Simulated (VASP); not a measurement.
# Hf2N (P4_2/mnm) in VASP: further runs

Runs on Hf2N. Level: PBEsol. Tasks: single point.

Everything below comes from runs of VASP 6.6.1. Logs are shortened: lines on timing, memory, paths and dates and some standing lists are left out, and cuts for length are marked.

**1. The cell of the first run**

The structure is tetragonal, space group P4_2/mnm (No. 136). The conventional cell has a = 5.137 Å, b = 5.137 Å, c = 3.324 Å, α = 90.00°, β = 90.00°, γ = 90.00°. Within 2.8 Å of Hf (site symmetry m2m) lie 3 N at 2.15 to 2.23 Å. Within 2.8 Å of N (site symmetry mmm) lie 6 Hf at 2.15 to 2.23 Å.

**2. Single point, PBEsol (strain -0.030 along x and y, +0.030 along z)**

The input, INCAR:

```
SYSTEM = Hf2N
PREC = Accurate
ENCUT = 520
EDIFF = 1E-6
ISMEAR = 0
SIGMA = 0.15
LREAL = .FALSE.
LASPH = .TRUE.
NELM = 80
ALGO = Normal
ISIF = 2
LWAVE = .FALSE.
LCHARG = .FALSE.
GGA = PS
NBANDS = 34
```

The input, KPOINTS:

```
Automatic mesh
0
G
  10 10 14
  0 0 0
```

The input, POSCAR:

```
Hf2N
1.0
    5.1366727569      0.0000000000      0.0000000000
    0.0000000000      5.1366727569      0.0000000000
    0.0000000000      0.0000000000      3.3242724528
Hf N
4 2
Direct
    0.2954633019      0.2954633019      0.0000000000
    0.7045366981      0.7045366981      0.0000000000
    0.7954633019      0.2045366981      0.5000000000
    0.2045366981      0.7954633019      0.5000000000
    0.0000000000      0.0000000000      0.0000000000
    0.5000000000      0.5000000000      0.5000000000
```

Potentials or basis: VASP PAW PBE potentials, release 64 (Hf_pv, N).

On the command line:

```sh
$ cat potpaw_PBE.64/Hf_pv/POTCAR potpaw_PBE.64/N/POTCAR > POTCAR
$ mpirun -np 1 vasp_std > vasp.out
```

OUTCAR:

```text
SYSTEM = Hf2N
   PREC = Accurate
   ENCUT = 520
   EDIFF = 1E-6
   ISMEAR = 0
   LREAL = .FALSE.
   LASPH = .TRUE.
   NELM = 80
   ISIF = 2
   GGA = PS

 ion  position               nearest neighbor table
   1  0.295  0.295  0.000-   5 2.15   6 2.23   6 2.23   2 2.97   4 3.09   3 3.09   4 3.09   3 3.09
                             4 3.09   4 3.09   3 3.09   3 3.09   2 3.69   2 3.69
   2  0.705  0.705  0.000-   5 2.15   6 2.23   6 2.23   1 2.97   4 3.09   3 3.09   4 3.09   3 3.09
                             3 3.09   3 3.09   4 3.09   4 3.09   1 3.69   1 3.69
   3  0.795  0.205  0.500-   6 2.15   5 2.23   5 2.23   4 2.97   1 3.09   1 3.09   2 3.09   2 3.09
                             2 3.09   2 3.09   1 3.09   1 3.09   4 3.69   4 3.69
   4  0.205  0.795  0.500-   6 2.15   5 2.23   5 2.23   3 2.97   1 3.09   1 3.09   2 3.09   2 3.09
                             1 3.09   1 3.09   2 3.09   2 3.09   3 3.69   3 3.69
   5  0.000  0.000  0.000-   1 2.15   2 2.15   3 2.23   4 2.23   3 2.23   4 2.23
   6  0.500  0.500  0.500-   3 2.15   4 2.15   1 2.23   2 2.23   1 2.23   2 2.23

  LATTYP: Found a simple tetragonal cell.
 ALAT       =     5.1366727569
 C/A-ratio  =     0.6471645382

  Lattice vectors:

 A1 = (   5.1366727569,   0.0000000000,   0.0000000000)
 A2 = (   0.0000000000,   5.1366727569,   0.0000000000)
 A3 = (   0.0000000000,   0.0000000000,   3.3242724528)

Analysis of symmetry for initial positions (statically):
=====================================================================
 Subroutine PRICEL returns:
 Original cell was already a primitive cell.

 Routine SETGRP: Setting up the symmetry group for a
 simple tetragonal supercell.

 Subroutine GETGRP returns: Found 16 space group operations
 (whereof  8 operations were pure point group operations)
 out of a pool of 16 trial point group operations.

The static configuration has the point symmetry D_2h.
 The point group associated with its full space group is D_4h.

Analysis of symmetry for dynamics (positions and initial velocities):
=====================================================================
 Subroutine PRICEL returns:
 Original cell was already a primitive cell.

 Routine SETGRP: Setting up the symmetry group for a
 simple tetragonal supercell.

 Subroutine GETGRP returns: Found 16 space group operations
 (whereof  8 operations were pure point group operations)
 out of a pool of 16 trial point group operations.

The dynamic configuration has the point symmetry D_2h.
 The point group associated with its full space group is D_4h.

 Subroutine INISYM returns: Found 16 space group operations
 (whereof  8 operations are pure point group operations),
 and found     1 'primitive' translations

----------------------------------------------------------------------------------------

                                     Primitive cell

  volume of cell :      87.7123

  direct lattice vectors                    reciprocal lattice vectors
     5.136672757  0.000000000  0.000000000     0.194678549  0.000000000  0.000000000
     0.000000000  5.136672757  0.000000000     0.000000000  0.194678549  0.000000000
     0.000000000  0.000000000  3.324272453     0.000000000  0.000000000  0.300817702

  length of vectors
     5.136672757  5.136672757  3.324272453     0.194678549  0.194678549  0.300817702

  position of ions in fractional coordinates (direct lattice)
     0.295463302  0.295463302  0.000000000
     0.704536698  0.704536698  0.000000000
     0.795463302  0.204536698  0.500000000
     0.204536698  0.795463302  0.500000000
     0.000000000  0.000000000  0.000000000
     0.500000000  0.500000000  0.500000000

  ion indices of the primitive-cell ions
   primitive index   ion index
                 1           1
                 2           2
                 3           3
                 4           4
                 5           5
                 6           6

----------------------------------------------------------------------------------------

 KPOINTS: Automatic mesh

Automatic generation of k-mesh.
 Grid dimensions read from file:
 generate k-points for:   10   10   14

 Generating k-lattice:

  Cartesian coordinates                     Fractional coordinates (reciprocal lattice)
     0.019467855  0.000000000  0.000000000     0.100000000  0.000000000  0.000000000
     0.000000000  0.019467855  0.000000000     0.000000000  0.100000000  0.000000000
     0.000000000  0.000000000  0.021486979     0.000000000  0.000000000  0.071428571

  Length of vectors
     0.019467855  0.019467855  0.021486979

  Shift w.r.t. Gamma in fractional coordinates (k-lattice)
     0.000000000  0.000000000  0.000000000

 Subroutine IBZKPT returns following result:
 ===========================================

 Found    168 irreducible k-points:

 Following reciprocal coordinates:
            Coordinates               Weight
  0.000000  0.000000  0.000000      1.000000
  0.100000  0.000000  0.000000      4.000000
  0.200000  0.000000  0.000000      4.000000
  0.300000  0.000000  0.000000      4.000000
  0.400000  0.000000  0.000000      4.000000
  0.500000  0.000000  0.000000      2.000000
[... 16 lines left out ...]
  0.100000  0.000000  0.071429      8.000000
  0.200000  0.000000  0.071429      8.000000
 [... further k-points ...]
   k-points           NKPTS =    168   k-points in BZ     NKDIM =    168   number of bands    NBANDS=     34
   number of dos      NEDOS =    301   number of ions     NIONS =      6
   total plane-waves  NPLWV =  44800
   dimension x,y,z NGX =    40 NGY =   40 NGZ =   28
   dimension x,y,z NGXF=    80 NGYF=   80 NGZF=   56
   ions per type =               4   2
   NGX,Y,Z   is equivalent  to a cutoff of  12.95, 12.95, 14.00 a.u.
   NGXF,Y,Z  is equivalent  to a cutoff of  25.89, 25.89, 28.01 a.u.
 SYSTEM =  Hf2N
   PREC   = accura    normal or accurate (medium, high low for compatibility)
   ISTART =      0    job   : 0-new  1-cont  2-samecut
   ICHARG =      2    charge: 1-file 2-atom 10-const
   ISPIN  =      1    spin polarized calculation?
   LNONCOLLINEAR =      F non collinear calculations
   LSORBIT =      F    spin-orbit coupling
   LASPH  =      T    aspherical Exc in radial PAW
   ENCUT  =  520.0 eV  38.22 Ry    6.18 a.u.   9.55  9.55  6.18*2*pi/ulx,y,z
   NELM   =     80;   NELMIN=  2; NELMDL= -5     # of ELM steps
   EDIFF  = 0.1E-05   stopping-criterion for ELM
   LREAL  =      F    real-space projection
   EDIFFG = 0.1E-04   stopping-criterion for IOM
   NSW    =      0    number of steps for IOM
   IBRION =     -1    ionic relax: 0-MD 1-quasi-New 2-CG
   NFREE  =      0    steps in history (QN), initial steepest desc. (CG)
   ISIF   =      2    stress and relaxation
   ISYM   =      2    0-nonsym 1-usesym 2-fastsym
   POTIM  = 0.5000    time-step for ionic-motion
   TEBEG  =    0.0;   TEEND  =   0.0 temperature during run
   PSTRESS=    0.0 pullay stress
   NELECT =      50.0000    total number of electrons
   NUPDOWN=      -1.0000    fix difference up-down
   EMIN   =  10.00;   EMAX   =-10.00  energy-range for DOS
   EFERMI =   0.00;   METHOD = LEGACY
   ISMEAR =     0;   SIGMA  =   0.15  broadening in eV -4-tet -1-fermi 0-gaus
   EFERMI_NEDOS =   21; number of points for ismear=-14 and -15
   IALGO  =     38    algorithm
   IMIX   =      4    mixing-type and parameters
     AMIX     =   0.40;   BMIX     =  1.00
     AMIX_MAG =   1.60;   BMIX_MAG =  1.00
  volume/ion in A,a.u.               =      14.62        98.65
  Fermi-wavevector in a.u.,A,eV,Ry     =   1.357411  2.565135 25.069613  1.842565
  Thomas-Fermi vector in A             =   2.484332
   LORBIT       =      0    0 simple, 1 ext, 2 COOP (PROOUT), +10 PAW based schemes
   GGA     = PS    functional components
   LHFCALC =     F    Hartree Fock is set to
   AEXX    =    0.0000 exact exchange contribution
   IVDW    =     0    specifies the selected vdW correction
   LEPSILON=     F    determine dielectric tensor
   LRPA    =     F    only Hartree local field effects (RPA)
 non-spin polarized calculation
 Gauss-broadening in eV      SIGMA  =   0.15
  energy-cutoff  :      520.00
  volume of cell :       87.71
 maximum number of plane-waves:      2404
 NGX is ok and might be reduce to    40

 number of electron      49.9999994 magnetization

 Free energy of the ion-electron system (eV)
  ---------------------------------------------------
  ext. energy  EPLUGINS =         0.00000000
  ---------------------------------------------------
  free energy    TOTEN  =       -67.27040076 eV

  energy without entropy =      -67.24144263  energy(sigma->0) =      -67.25592169

 E-fermi :   6.1309     XC(G=0): -12.3160

 val. band max:        6.1195219639   @ k =   0.4000   0.3000   0.1429
 cond. band min:       6.1331327501   @ k =   0.1000   0.1000   0.1429
 fundamental gap:      0.0136107862
 Fermi energy:         6.1309423110

 k-point     1 :       0.0000    0.0000    0.0000
  band No.  band energies     occupation
      1     -25.0642      2.00000
      2     -24.4182      2.00000
      3     -24.3429      2.00000
      4     -24.3429      2.00000
      5     -24.2328      2.00000
      6     -23.9773      2.00000
[... 26 lines left out ...]
     33       9.9492      0.00000
     34       9.9492      0.00000

 k-point     2 :       0.1000    0.0000    0.0000
  band No.  band energies     occupation
      1     -25.0470      2.00000
      2     -24.4147      2.00000
      3     -24.3672      2.00000
      4     -24.3189      2.00000
      5     -24.2255      2.00000
      6     -23.9685      2.00000
[... 26 lines left out ...]
     33       9.9524      0.00000
     34      10.0228      0.00000
[... 775 lines left out ...]
     33       9.8649      0.00000
     34      10.0379      0.00000

 k-point    24 :       0.2000    0.0000    0.0714
  band No.  band energies     occupation
      1     -24.9848      2.00000
      2     -24.4222      2.00000
      3     -24.3865      2.00000
      4     -24.2774      2.00000
      5     -24.1880      2.00000
      6     -23.9910      2.00000
[... 26 lines left out ...]
     33       9.7742      0.00000
     34      10.2529      0.00000

 [... further k-points ...]

------------------------ aborting loop because EDIFF is reached ----------------------------------------

  FORCE on cell =-STRESS in cart. coord.  units (eV):
  Direction    XX          YY          ZZ          XY          YZ          ZX
  --------------------------------------------------------------------------------------
  -------------------------------------------------------------------------------------
  Total        6.4728526      6.4728526     -3.1977243      0.0000000      0.0000000      0.0000000
  in kB      118.2349550    118.2349550    -58.4105365      0.0000000      0.0000000      0.0000000
  external PRESSURE =      59.3531245 kB  Pullay stress =       0.0000000 kB

 VOLUME and BASIS-vectors are now :
 -----------------------------------------------------------------------------
  energy-cutoff  :      520.00
  volume of cell :       87.71
      direct lattice vectors                 reciprocal lattice vectors
     5.136672757  0.000000000  0.000000000     0.194678549  0.000000000  0.000000000
     0.000000000  5.136672757  0.000000000     0.000000000  0.194678549  0.000000000
     0.000000000  0.000000000  3.324272453     0.000000000  0.000000000  0.300817702

 POSITION                                       TOTAL-FORCE (eV/Angst)
 -----------------------------------------------------------------------------------
      1.51770      1.51770      0.00000        -0.062817     -0.062817      0.000000
      3.61897      3.61897      0.00000         0.062817      0.062817     -0.000000
      4.08603      1.05064      1.66214        -0.062817      0.062817     -0.000000
      1.05064      4.08603      1.66214         0.062817     -0.062817      0.000000
      0.00000      0.00000      0.00000         0.000000     -0.000000      0.000000
      2.56834      2.56834      1.66214         0.000000     -0.000000      0.000000
 -----------------------------------------------------------------------------------
    total drift:                                0.000000      0.000000      0.000000

  FREE ENERGIE OF THE ION-ELECTRON SYSTEM (eV)
  ---------------------------------------------------
  free  energy   TOTEN  =       -67.2704007577 eV

  energy  without entropy=      -67.2414426256  energy(sigma->0) =      -67.25592169
```

It took 2.9 min on 1 thread of Intel Xeon 6975P-C (Granite Rapids), shared host; peak memory 0.48 GiB.

What came out:

```yaml
Free_energy: -67.2704 eV
Pressure: 5.9 GPa
Largest_force: 0.089 eV/Å
Band_gap_on_the_k_mesh: zero (bands 25 and 26 overlap by 2.60 eV)
```

Forces in eV/Å, atoms in the order of the input:
```
Hf  -0.063 -0.063  0.000
Hf   0.063  0.063  0.000
Hf  -0.063  0.063  0.000
Hf   0.063 -0.063  0.000
N    0.000  0.000  0.000
N    0.000  0.000  0.000
```

Stress tensor (GPa, compression positive):
```
11.82  0.00  0.00
 0.00 11.82  0.00
 0.00  0.00 -5.84
```

Caveat: the cell differs from its parent crystal (strain -0.030 along x and y, +0.030 along z); the stress differs along the axes, from -6 to 12 GPa; the PAW data sets were made with another functional, which shifts forces and pressure a little; spin-orbit coupling is left out, which moves the levels of the heavy elements.

**3. Single point, PBEsol (strain +0.000 along x and y, -0.030 along z)**

The input, INCAR:

```
SYSTEM = Hf2N
PREC = Accurate ; ENCUT = 520
EDIFF = 1E-6 ; ISMEAR = 0
SIGMA = 0.15 ; LREAL = .FALSE.
LASPH = .TRUE. ; NELM = 80
ALGO = Normal ; ISIF = 2
LWAVE = .FALSE. ; LCHARG = .FALSE.
GGA = PS ; NBANDS = 34
```

KPOINTS is that of step 2.

Edit POSCAR of step 2 so:

```diff
@@ -2,5 +2,5 @@
 1.0
-    5.1366727569      0.0000000000      0.0000000000
-    0.0000000000      5.1366727569      0.0000000000
-    0.0000000000      0.0000000000      3.3242724528
+    5.2955389246      0.0000000000      0.0000000000
+    0.0000000000      5.2955389246      0.0000000000
+    0.0000000000      0.0000000000      3.1306255138
 Hf N
```

Potentials or basis: VASP PAW PBE potentials, release 64 (Hf_pv, N).

On the command line:

```sh
$ cat potpaw_PBE.64/Hf_pv/POTCAR potpaw_PBE.64/N/POTCAR > POTCAR
$ mpirun -np 1 vasp_std > vasp.out
```

Wall time 2.5 min (1 thread of Intel Xeon 6975P-C (Granite Rapids), shared host); peak memory 0.47 GiB.

It converged, with:

```yaml
Free_energy: -67.4140 eV
Pressure: 6.1 GPa
Largest_force: 0.051 eV/Å
Band_gap_on_the_k_mesh: zero (bands 25 and 26 overlap by 2.75 eV)
```

Forces in eV/Å, atoms in the order of the input:
```
Hf  -0.036 -0.036  0.000
Hf   0.036  0.036  0.000
Hf  -0.036  0.036  0.000
Hf   0.036 -0.036  0.000
N    0.000  0.000  0.000
N    0.000  0.000  0.000
```

Stress tensor (GPa, compression positive):
```
 2.72  0.00  0.00
 0.00  2.72  0.00
 0.00  0.00 12.83
```

Levels at points of the mesh, in eV from the Fermi level:
```tsv
k point	band 21	band 22	band 23	band 24	band 25	band 26	band 27	band 28	band 29	band 30
(0.00, 0.00, 0.00)	-3.49	-2.24	-0.09	0.63	1.10	1.10	1.40	1.47	2.07	2.07
(0.50, 0.00, 0.00)	-2.60	-2.60	-1.14	-1.14	1.51	1.51	1.86	1.86	2.23	2.23
(0.50, 0.50, 0.00)	-1.87	-1.87	-1.51	-1.51	1.12	1.12	1.50	1.50	1.83	1.83
(0.00, 0.00, 0.50)	-1.38	-1.38	-1.33	-1.33	-1.24	-1.24	2.15	2.15	3.78	3.78
(0.50, 0.00, 0.50)	-2.05	-2.05	-1.09	-1.09	-0.91	-0.91	1.80	1.80	3.93	3.93
(0.50, 0.50, 0.50)	-1.70	-1.70	-1.00	-1.00	-0.39	-0.39	1.33	1.33	2.96	2.96
```

Caveat: the cell differs from its parent crystal (strain +0.000 along x and y, -0.030 along z); the stress differs along the axes, from 3 to 13 GPa; the PAW data sets were made with another functional, which shifts forces and pressure a little; spin-orbit coupling is left out, which moves the levels of the heavy elements.

**4. Single point, PBEsol (strain +0.000 along x and y, +0.030 along z)**

The input, INCAR:

```
ALGO = Normal ; EDIFF = 1E-7
ENCUT = 520 ; GGA = PS
ISIF = 2 ; ISMEAR = 0
LASPH = True ; LCHARG = False
LREAL = False ; LWAVE = False
NBANDS = 34 ; NELM = 100
PREC = Accurate ; SIGMA = 0.15
```

The input, KPOINTS:

```
k-points
0
Gamma
  10 10 14
```

Edit POSCAR of step 3 so:

```diff
@@ -4,3 +4,3 @@
     0.0000000000      5.2955389246      0.0000000000
-    0.0000000000      0.0000000000      3.1306255138
+    0.0000000000      0.0000000000      3.3242724528
 Hf N
```

On the command line:

```sh
$ cat potpaw_PBE.64/Hf_pv/POTCAR potpaw_PBE.64/N/POTCAR > POTCAR
$ mpirun -np 1 vasp_std > vasp.out
```

It took 3.4 min on 1 thread of Intel Xeon 6975P-C (Granite Rapids), shared host; peak memory 0.51 GiB.

Results (log left out):

| Property | Result |
| --- | --- |
| Free energy | -67.3930 eV |
| Pressure | -6.8 GPa |
| Largest force | 0.022 eV/Å |
| Band gap on the k mesh | zero (bands 25 and 26 overlap by 2.56 eV) |

Forces in eV/Å, atoms in the order of the input:
```
Hf  -0.015 -0.015  0.000
Hf   0.015  0.015  0.000
Hf  -0.015  0.015  0.000
Hf   0.015 -0.015  0.000
N    0.000  0.000  0.000
N    0.000  0.000  0.000
```

Stress tensor (GPa, compression positive):
```
 -4.03   0.00   0.00
  0.00  -4.03   0.00
  0.00   0.00 -12.44
```

Levels at points of the mesh, in eV from the Fermi level:
```
           k point  band 23  band 24  band 25  band 26  band 27  band 28
(0.00, 0.00, 0.00)    -0.10     0.75     0.94     1.14     1.14     1.54
(0.50, 0.00, 0.00)    -1.02    -1.02     1.37     1.37     1.57     1.57
(0.50, 0.50, 0.00)    -1.37    -1.37     0.99     0.99     1.55     1.55
(0.00, 0.00, 0.50)    -1.27    -1.27    -1.19    -1.19     2.22     2.22
(0.50, 0.00, 0.50)    -1.22    -1.22    -0.95    -0.95     1.77     1.77
(0.50, 0.50, 0.50)    -0.74    -0.74    -0.68    -0.68     1.29     1.29
```

Caveat: the cell differs from its parent crystal (strain +0.000 along x and y, +0.030 along z); the stress differs along the axes, from -12 to -4 GPa; the PAW data sets were made with another functional, which shifts forces and pressure a little; spin-orbit coupling is left out, which moves the levels of the heavy elements.

**5. Overview**

| cell | gap on the mesh (eV) | pressure (GPa) | largest force (eV/Å) |
| --- | --- | --- | --- |
| a = 5.137, b = 5.137, c = 3.324 Å, 6 atoms | none | 5.9 | 0.09 |
| a = 5.296, b = 5.296, c = 3.131 Å, 6 atoms | none | 6.1 | 0.05 |
| a = 5.296, b = 5.296, c = 3.324 Å, 6 atoms | none | -6.8 | 0.02 |

Alike in all rows: task single point; level PBEsol; potentials or basis VASP PAW PBE potentials, release 64 (Hf_pv, N); no spin polarisation; k mesh 10 × 10 × 14; cutoff (eV) 520; smearing gaussian 0.15 eV.

Caveats: the PAW data sets were made with another functional, which shifts forces and pressure a little; spin-orbit coupling is left out, which moves the levels of the heavy elements; the stress differs along the axes, from -6 to 12 GPa (at least some runs); the stress differs along the axes, from 3 to 13 GPa (at least some runs); the stress differs along the axes, from -12 to -4 GPa (at least some runs).

Absolute energies hang on the potentials; compare differences alone.
